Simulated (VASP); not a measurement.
# ZnSe (F-43m) in VASP: vibrations by perturbation theory with PBE

Aim: the vibrations by perturbation theory of ZnSe with PBE.

Everything below comes from runs of VASP 6.6.1. Logs are shortened: lines on timing, memory, paths and dates and some standing lists are left out, and cuts for length are marked.

## Step 1: The cell of the first run

Symmetry: F-43m, No. 216, cubic system. Conventional cell: a = 5.732 Å, b = 5.732 Å, c = 5.732 Å, α = 90.00°, β = 90.00°, γ = 90.00°. Zn (site symmetry -43m) has 4 Se at 2.48 Å within 3.3 Å. Within 3.3 Å of Se (site symmetry -43m) lie 4 Zn at 2.48 Å.

## Step 2: Vibrations by perturbation theory, PBE

INCAR

```
SYSTEM = ZnSe
PREC = Accurate ; ENCUT = 500
EDIFF = 1E-8 ; ISMEAR = 0
SIGMA = 0.01 ; LREAL = .False.
LASPH = .True. ; NELM = 120
ALGO = Normal ; ISIF = 2
LWAVE = .False. ; LCHARG = .True.
GGA = PE ; NBANDS = 16
IBRION = 8 ; NSW = 1
LEPSILON = .True. ; GGA_COMPAT = .False.
```

KPOINTS

```
Automatic mesh
0
Gamma
  8 8 8
  0 0 0
```

POSCAR

```
ZnSe
1.0
    0.0000000000      2.8660703156      2.8660703156
    2.8660703156      0.0000000000      2.8660703156
    2.8660703156      2.8660703156      0.0000000000
Zn Se
1 1
Direct
    0.0000000000      0.0000000000      0.0000000000
    0.2500000000      0.2500000000      0.2500000000
```

Potentials or basis: VASP PAW PBE potentials, release 64 (Zn, Se).

Run with:

```
cat potpaw_PBE.64/Zn/POTCAR potpaw_PBE.64/Se/POTCAR > POTCAR
mpirun -np 1 vasp_std > vasp.out
```

OUTCAR:

```text
SYSTEM = ZnSe
   PREC = Accurate
   ENCUT = 500
   EDIFF = 1E-8
   ISMEAR = 0
   LREAL = .False.
   LASPH = .True.
   NELM = 120
   ISIF = 2
   GGA = PE
   IBRION = 8
   NSW = 1
   LEPSILON = .True.

 ion  position               nearest neighbor table
   1  0.000  0.000  0.000-   2 2.48   2 2.48   2 2.48   2 2.48
   2  0.250  0.250  0.250-   1 2.48   1 2.48   1 2.48   1 2.48

  LATTYP: Found a face centered cubic cell.
 ALAT       =     5.7321406312

  Lattice vectors:

 A1 = (   0.0000000000,   2.8660703156,   2.8660703156)
 A2 = (   2.8660703156,   0.0000000000,   2.8660703156)
 A3 = (   2.8660703156,   2.8660703156,   0.0000000000)

Analysis of symmetry for initial positions (statically):
=====================================================================
 Subroutine PRICEL returns:
 Original cell was already a primitive cell.

 Routine SETGRP: Setting up the symmetry group for a
 face centered cubic supercell.

 Subroutine GETGRP returns: Found 24 space group operations
 (whereof 24 operations were pure point group operations)
 out of a pool of 48 trial point group operations.

The static configuration has the point symmetry T_d .

Analysis of symmetry for dynamics (positions and initial velocities):
=====================================================================
 Subroutine PRICEL returns:
 Original cell was already a primitive cell.

 Routine SETGRP: Setting up the symmetry group for a
 face centered cubic supercell.

 Subroutine GETGRP returns: Found 24 space group operations
 (whereof 24 operations were pure point group operations)
 out of a pool of 48 trial point group operations.

The dynamic configuration has the point symmetry T_d .

 Subroutine INISYM returns: Found 24 space group operations
 (whereof 24 operations are pure point group operations),
 and found     1 'primitive' translations

----------------------------------------------------------------------------------------

                                     Primitive cell

  volume of cell :      47.0859

  direct lattice vectors                    reciprocal lattice vectors
     0.000000000  2.866070316  2.866070316    -0.174454896  0.174454896  0.174454896
     2.866070316  0.000000000  2.866070316     0.174454896 -0.174454896  0.174454896
     2.866070316  2.866070316  0.000000000     0.174454896  0.174454896 -0.174454896

  length of vectors
     4.053235511  4.053235511  4.053235511     0.302164744  0.302164744  0.302164744

  position of ions in fractional coordinates (direct lattice)
     0.000000000  0.000000000  0.000000000
     0.250000000  0.250000000  0.250000000

  ion indices of the primitive-cell ions
   primitive index   ion index
                 1           1
                 2           2

----------------------------------------------------------------------------------------

 KPOINTS: Automatic mesh

Automatic generation of k-mesh.
 Grid dimensions read from file:
 generate k-points for:    8    8    8

 Generating k-lattice:

[... 605 lines left out ...]

 Free energy of the ion-electron system (eV)
  ---------------------------------------------------
  ---------------------------------------------------
  free energy    TOTEN  =        -0.99470682 eV

  energy without entropy =       -0.99470682

------------------------ aborting loop because EDIFF is reached ----------------------------------------

--------------------------------------- Ionic step        2  -------------------------------------------

------------------------ aborting loop because EDIFF is reached ----------------------------------------

--------------------------------------- Ionic step        3  -------------------------------------------

------------------------ aborting loop because EDIFF is reached ----------------------------------------

 PIEZOELECTRIC TENSOR FIELD DIRECTION 3  (e Angst)
 -----------------------------------------------------------------------------
    -0.00049 -2.14118  0.00000           (  0.00000  0.03574  0.00000)
    -2.14118 -0.00049  0.00000           (  0.03574  0.00000  0.00000)
     0.00000  0.00000 -0.00086           (  0.00000  0.00000 -0.00000)

 PIEZOELECTRIC TENSOR FIELD DIRECTION 3  (C/m^2)
 -----------------------------------------------------------------------------
    -0.00017 -0.72857  0.00000
    -0.72857 -0.00017  0.00000
     0.00000  0.00000 -0.00029

--------------------------------------- Ionic step        4  -------------------------------------------

------------------------ aborting loop because EDIFF is reached ----------------------------------------

[... ionic steps 5 to 6 ...]

--------------------------------------- Ionic step        7  -------------------------------------------

 Free energy of the ion-electron system (eV)
  ---------------------------------------------------
  ---------------------------------------------------
  free energy    TOTEN  =        -0.08273176 eV

  energy without entropy =       -0.08273176

------------------------ aborting loop because EDIFF is reached ----------------------------------------

 INTERNAL STRAIN TENSOR  FOR ION    2  DIRECTION 1   (eV/Angst):
 -----------------------------------------------------------------------------
     0.00999  0.00000  0.00000
     0.00000  0.00035 -4.53180
     0.00000 -4.53180  0.00035

 MACROSCOPIC STATIC DIELECTRIC TENSOR (including local field effects in DFT)
 ------------------------------------------------------
           8.051589     0.000000     0.000000
          -0.000000     8.051589     0.000000
          -0.000000     0.000000     8.051589
 ------------------------------------------------------

 PIEZOELECTRIC TENSOR (including local field effects)  for field in x, y, z        (e  Angst)
          XX          YY          ZZ          XY          YZ          ZX
  --------------------------------------------------------------------------------
  x    -0.00000     0.00000     0.00000     0.00000    -2.15658     0.00000
  y     0.00000     0.00000     0.00000     0.00000     0.00000    -2.15658
  z    -0.00000    -0.00000     0.00000    -2.15658     0.00000     0.00000

 PIEZOELECTRIC TENSOR (including local field effects)  for field in x, y, z        (C/m^2)
          XX          YY          ZZ          XY          YZ          ZX
  --------------------------------------------------------------------------------
  x    -0.00000     0.00000     0.00000     0.00000    -0.73381     0.00000
  y     0.00000     0.00000     0.00000     0.00000     0.00000    -0.73381
  z    -0.00000    -0.00000     0.00000    -0.73381     0.00000     0.00000

 BORN EFFECTIVE CHARGES (including local field effects) (in |e|, cummulative output)
 ---------------------------------------------------------------------------------
 ion    1
    1     2.14228    -0.00000    -0.00000
    2     0.00000     2.14228     0.00000
    3     0.00000     0.00000     2.14228
 ion    2
    1    -2.14228     0.00000     0.00000
    2    -0.00000    -2.14228    -0.00000
    3    -0.00000    -0.00000    -2.14228

 INTERNAL STRAIN TENSOR FOR ION    2 for displacements in x,y,z  (eV/Angst):
          X           Y           Z          XY          YZ          ZX
  --------------------------------------------------------------------------------
  x     0.00000     0.00000     0.00000     0.00000    -4.53180     0.00000
  y    -0.00000    -0.00000    -0.00000     0.00000     0.00000    -4.53180
  z     0.00000     0.00000     0.00000    -4.53180     0.00000     0.00000

 SECOND DERIVATIVES (NOT SYMMETRIZED)
 ------------------------------------
               1X          1Y          1Z          2X          2Y          2Z
  1X    -5.115353    0.000000    0.000000    5.115353    0.000000    0.000000
  1Y     0.000000   -5.115353    0.000000    0.000000    5.115353    0.000000
  1Z     0.000000    0.000000   -5.115353    0.000000    0.000000    5.115353
  2X     5.077283    0.000000    0.000000   -5.077283    0.000000    0.000000
  2Y     0.000000    5.077283    0.000000    0.000000   -5.077283    0.000000
  2Z     0.000000    0.000000    5.077283    0.000000    0.000000   -5.077283

 Eigenvectors and eigenvalues of the dynamical matrix
 ----------------------------------------------------

   1 f  =    5.902080 THz    37.083864 2PiTHz  196.872208 cm-1    24.409032 meV
             X         Y         Z           dx          dy          dz
      0.000000  0.000000  0.000000     0.564786    0.479449    0.000000
      1.433035  1.433035  1.433035    -0.512052   -0.434683    0.000000
[... 21 lines left out ...]
   6 f/i=    0.010970 THz     0.068925 2PiTHz    0.365911 cm-1     0.045367 meV
             X         Y         Z           dx          dy          dz
      0.000000  0.000000  0.000000     0.649983    0.128828   -0.109868
      1.433035  1.433035  1.433035     0.716922    0.142096   -0.121182

--------------------------------------------------------------------------------------------------------

 MACROSCOPIC STATIC DIELECTRIC TENSOR IONIC CONTRIBUTION
 ------------------------------------------------------
           3.460741     0.000000     0.000000
           0.000000     3.460741     0.000000
           0.000000     0.000000     3.460741
 ------------------------------------------------------

 ELASTIC MODULI CONTR FROM IONIC RELAXATION (kBar)
 Direction    XX          YY          ZZ          XY          YZ          ZX
 --------------------------------------------------------------------------------
 XX          -0.0000     -0.0000      0.0000     -0.0000      0.0000     -0.0000
 YY          -0.0000     -0.0000     -0.0000     -0.0000     -0.0000     -0.0000
 ZZ           0.0000     -0.0000     -0.0000      0.0000     -0.0000     -0.0000
 XY          -0.0000     -0.0000      0.0000   -137.4419     -0.0000     -0.0000
 YZ           0.0000     -0.0000     -0.0000     -0.0000   -137.4419     -0.0000
 ZX          -0.0000     -0.0000     -0.0000     -0.0000     -0.0000   -137.4419
 --------------------------------------------------------------------------------

 PIEZOELECTRIC TENSOR IONIC CONTR  for field in x, y, z        (C/m^2)
          XX          YY          ZZ          XY          YZ          ZX
  --------------------------------------------------------------------------------
  x    -0.00000     0.00000     0.00000     0.00000     0.64896     0.00000
  y     0.00000     0.00000     0.00000     0.00000     0.00000     0.64896
  z     0.00000     0.00000    -0.00000     0.64896     0.00000     0.00000
```

Wall time 11 min (1 thread of Intel Xeon 8481C, shared host); peak memory 0.32 GiB.

Results:

| Property | Result |
| --- | --- |
| Electronic dielectric tensor (diagonal) | 8.05 |
| Born charges (mean of the diagonal) | Zn +2.14; Se -2.14 e |
| Highest phonon frequency at Γ, LO-TO splitting left out | 197 cm⁻¹ |

Phonon frequencies in cm⁻¹ (negative: imaginary):
```
              q point        frequencies
(0.000, 0.000, 0.000)  0 0 0 197 197 197
```

Electronic dielectric tensor:
```
8.05 0.00 0.00
0.00 8.05 0.00
0.00 0.00 8.05
```

Born effective charge tensors (e):
atom 1, Zn
```
2.14 0.00 0.00
0.00 2.14 0.00
0.00 0.00 2.14
```
atom 2, Se
```
-2.14  0.00  0.00
 0.00 -2.14  0.00
 0.00  0.00 -2.14
```
